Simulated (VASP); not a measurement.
Runs of VASP 6.6.1 on NaCl. The structure is that of space group Fm-3m (No. 225), or close to it. The cells are those of the table. 

```tsv
cell	gap on the mesh (eV)	pressure (GPa)
relaxed to 7.2 GPa from a = 3.513 Å, angles 60.0°, 2 atoms	(a)	7.2
relaxed to 1e-06 GPa from a = 3.862 Å, angles 60.0°, 2 atoms	5.09	0.0
relaxed to 45 GPa from a = 3.307 Å, angles 60.0°, 2 atoms	6.33	45.0
relaxed to 18 GPa from a = 3.404 Å, angles 60.0°, 2 atoms	6.63	18.0
relaxed to 1e-06 GPa from a = 3.668 Å, angles 60.0°, 2 atoms	(b)	0.0
```

Alike in all rows: task relaxation of cell and atoms; level LDA; potentials or basis VASP PAW LDA potentials, release 64 (Na_pv, Cl); no spin polarisation; k mesh 12 × 12 × 12; cutoff (eV) 500; smearing gaussian 0.02 eV.

Fill in the values left out.

(a) 5.85; (b) 5.10.

Caveats: the cell is relaxed towards a set pressure, so the run minimises the enthalpy, not the energy; the relaxation stopped at its first step, so nothing moved (at least some runs).

A k mesh can miss the band edges.

Time and hardware: 5 timed runs behind this (LDA cell relaxation; inputs of 2 atoms) took 12 to 65 s of wall time each (median 39 s), on one MPI rank of Intel Xeon (Emerald Rapids) or Intel Xeon 8481C. Launch command: `mpirun -np 1 vasp_std > vasp.out`. The hosts were shared with other jobs, which can slow a run.
